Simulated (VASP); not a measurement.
Here is a VASP 6.6.1 calculation.

The input INCAR:

```
  ALGO = Normal
  EDIFF = 1E-6
  ENCUT = 520
  GGA = PE
  ISIF = 2
  ISMEAR = 0
  LASPH = True
  LCHARG = False
  LREAL = False
  LWAVE = False
  NBANDS = 21
  NELM = 80
  PREC = Accurate
  SIGMA = 0.02
```

KPOINTS

```
k-points
0
Gamma
  12 12 12
```

POSCAR

```
Al2BN3
1.0
   -1.4541421029      1.4541421029      6.3808801067
    1.4541421029     -1.4541421029      6.3808801067
    1.4541421029      1.4541421029     -6.3808801067
Al B N
2 1 3
Direct
    0.6587987448      0.6587987448      0.0000000000
    0.3412012552      0.3412012552      0.0000000000
    0.0000000000      0.0000000000      0.0000000000
    0.4329598636      0.9329598636      0.5000000000
    0.0670401364      0.5670401364      0.5000000000
    0.7500000000      0.2500000000      0.5000000000
```

Potentials or basis: VASP PAW PBE potentials, release 64 (Al, B, N).

Run with:

```console
$ cat potpaw_PBE.64/Al/POTCAR potpaw_PBE.64/B/POTCAR potpaw_PBE.64/N/POTCAR > POTCAR
$ mpirun -np 1 vasp_std > vasp.out
```

Question: Predict the largest force.

Answer: 0.013 eV/Å.

Question: What does it give for the pressure?

Answer: -0.2 GPa.

Question: Estimate the band gap on the k mesh.

Answer: 2.98 eV (least direct gap 3.25 eV).

Forces on the atoms (eV/Å):
```
Al   0.000  0.000  0.002
Al   0.000  0.000 -0.002
B    0.000  0.000  0.000
N    0.000  0.000 -0.013
N    0.000  0.000  0.013
N    0.000  0.000  0.000
```

A k mesh can miss the band edges.

The PBE single point behind this (6 atoms in its input) took 5.6 min of wall time on one MPI rank of Intel Xeon 6975P-C (Granite Rapids). The host was shared with other jobs.
